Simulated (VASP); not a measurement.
Write the native input for VASP 6.6.1 that does the following.

```yaml
Task: single point
Functional: LDA
Potentials_or_basis: VASP PAW LDA potentials, release 64 (Ga_d, N)
Cutoff: 520 eV
k_mesh: 12 × 12 × 4
Occupations: gaussian, width 0.05 eV
Spin: no spin polarisation
Dipole_correction: no
Further_INCAR_settings: ALGO = Normal; EDIFF = 1e-06; NBANDS = 26
```

The structure of GaN lies in POSCAR:

```
GaN
1.0
    3.1178700746      0.0156047923      0.0298906827
   -1.5454208908      2.7244044585     -0.0129735717
    0.0487309816      0.0037118880      5.1359895922
Ga N
2 2
Direct
    0.3676698462      0.6544564879      0.9970821198
    0.7083978537      0.3848790008      0.4974076251
    0.2200821661      0.6003599277      0.3931988838
    0.7038501340      0.3603045836      0.8623113713
```

This cell differs from its parent crystal: atoms moved at random and the cell strained at random.

The input as run:

INCAR

```
SYSTEM = GaN
ALGO = Normal ; EDIFF = 1E-6
ENCUT = 520 ; GGA = CA
ISIF = 2 ; ISMEAR = 0
LASPH = .TRUE. ; LCHARG = .FALSE.
LREAL = .FALSE. ; LWAVE = .FALSE.
NBANDS = 26 ; NELM = 100
PREC = Accurate ; SIGMA = 0.05
```

KPOINTS

```
k-points
0
G
  12 12 4
  0 0 0
```

Potentials or basis: VASP PAW LDA potentials, release 64 (Ga_d, N).

The run is started by

```sh
$ cat potpaw_LDA.64/Ga_d/POTCAR potpaw_LDA.64/N/POTCAR > POTCAR
$ mpirun -np 1 vasp_std > vasp.out
```

It gave:

* Pressure: 28.7 GPa
* Largest force: 19.213 eV/Å
* Band gap on the k mesh: 1.90 eV, direct

Caveat: the cell differs from its parent crystal (atoms moved at random and the cell strained at random); forces of over 1 eV/Å act on the atoms, so gaps and moduli don't describe the material at rest.

Wall time 10 min on 1 thread of AMD EPYC 7R13, with other jobs on the host, peak memory 0.33 GiB.
